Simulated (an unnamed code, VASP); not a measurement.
One calculation of Fe, two programs

INCAR

```
PREC = Accurate ; ENCUT = 520
EDIFF = 1E-6 ; ISMEAR = 0
SIGMA = 0.15 ; LREAL = False
LASPH = True ; NELM = 150
ALGO = Fast ; ISIF = 2
LWAVE = False ; LCHARG = True
ISPIN = 2 ; MAGMOM = 2.64
LORBIT = 11 ; LMAXMIX = 4
GGA = PS ; LELF = True
LVHAR = True ; NBANDS = 14
```

KPOINTS

```
regular mesh
0
Gamma
  24 24 24
```

File POSCAR:

```
Fe
1.0
   -1.3814400000      1.3814400000      1.3814400000
    1.3814400000     -1.3814400000      1.3814400000
    1.3814400000      1.3814400000     -1.3814400000
Fe
1
Direct
    0.0000000000      0.0000000000      0.0000000000
```

Input for the unnamed code:

```yaml
crystal:
  lattice:
    - [-1.38144, 1.38144, 1.38144]
    - [1.38144, -1.38144, 1.38144]
    - [1.38144, 1.38144, -1.38144]
  atoms:
    - { symbol: Fe, position: [0.0, 0.0, 0.0], spin: 2.64 }
basis:
  ecutwfc: 420
kpoints:
  mp_grid: { grid: [24, 24, 24] }
hamiltonian:
  xc: pbesol
scf:
  occupations: { method: gaussian, width: 0.15 }
output:
  forces: true
  stress: true
  eigenvalues: true
  populations: true
magnetization:
  spin_polarized: true
```

Change from the starting cell: strain -0.040 along x and y, -0.040 along z, atoms carried along.

Alike in both runs: task single point; functional PBEsol; k mesh 24 × 24 × 24; occupations gaussian, width 0.15 eV; collinear spin.

|  | VASP | unnamed code |
| --- | --- | --- |
| version | VASP 6.6.1 | unnamed code |
| potentials or method | VASP PAW PBE potentials, release 64 (Fe) | scalar-relativistic, plane waves, PAW |
| plane-wave cutoff (eV) | 520 | 420 |
| valence electrons in the cell | 8 | 16 |

```tsv
	VASP	unnamed code	unnamed code less VASP
gap on the k mesh at the Fermi level (eV)	none	none	-
pressure (GPa)	6.0	6.2	+0.20
net moment per atom (μB)	2.06	2.05	-0.010
size of the moment on the site where the two differ most (μB)	2.04	2.07	+0.034
```

VASP's potentials were made for PBE, not for PBEsol. Site moments also hang on the region over which each program counts them. A gap of «none» marks a metal or a gap that the smearing closes. VASP's potentials hold 8 valence electrons a cell and the unnamed code's 16, so a difference there can come from the potentials and not from the codes.

Time and hardware:

|  | unnamed code | VASP |
| --- | --- | --- |
| wall time | 11 s | not given |
| run on | 1 thread | 1 core |
| processor | Arm Neoverse V2 | Intel Xeon Platinum 8259CL (Skylake/Cascade Lake) |
| launch command | `dft run input.yaml --threads 1 --pin off --max-ram 2560MiB --backend cpu --events-out ev --progress --plain --runs-dir out` | `mpirun -np 1 vasp_std > vasp.out` |

Each time is that of a single run on a shared host, so it is rough. A time includes anything else that the run computed. The unnamed code was a development build. These times show the scale of the cost.
